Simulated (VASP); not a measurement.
Crystal: LiF.

```xyz
2
Lattice="0.0000 2.0140 2.0140 2.0140 0.0000 2.0140 2.0140 2.0140 0.0000" Properties=species:S:1:pos:R:3 pbc="T T T"
Li    0.0000    0.0000    0.0000
F     2.0140    2.0140    2.0140
```

```yaml
Program: VASP 6.6.1
Task: relaxation of cell and atoms
Functional: r2SCAN
Potentials_or_basis: VASP PAW PBE potentials, release 64 (Li_sv, F_h)
Cutoff: 1490 eV
k_mesh: 10 × 10 × 10
Occupations: fermi-dirac, width 0.005 eV
Spin: no spin polarisation
```

At the start: pressure -2.9 GPa; volume 8.17 Å³/atom.

**Question.** How do energy, volume and symmetry change on relaxing?

**Answer.** Over 4 steps the energy falls by 2.9 meV/atom and the volume is 7.87 Å³/atom (-3.7 %); space group Fm-3m (No. 225, to 0.1 Å) before and after.

The path:
| step | energy change (eV) | largest force (eV/Å) | pressure (GPa) | volume (Å³) |
| --- | --- | --- | --- | --- |
| 1 | 0.0000 | 0.0000 | -2.95 | 16.34 |
| 2 | -0.0048 | 0.0000 | -1.28 | 15.99 |
| 3 | -0.0058 | 0.0000 | -0.31 | 15.80 |
| 4 | -0.0059 | 0.0000 | 0.01 | 15.74 |

Final structure:
```yaml
crystal:
  lattice:
    - [0.00000, 1.98919, 1.98919]
    - [1.98919, 0.00000, 1.98919]
    - [1.98919, 1.98919, 0.00000]
  atoms:
    - { symbol: Li, position: [0.00000, 0.00000, 0.00000] }
    - { symbol: F, position: [0.50000, 0.50000, 0.50000] }
```

Caveat: the PAW data sets were made with another functional, which shifts forces and pressure a little.

Time and hardware: the r2SCAN cell relaxation behind this (2 atoms in its input) needed 4.1 min (wall time) on one MPI rank of Intel Xeon Platinum 8488C (Sapphire Rapids). The command was `mpirun -np 1 vasp_std > vasp.out`. The host was shared with other jobs, which can slow a run.
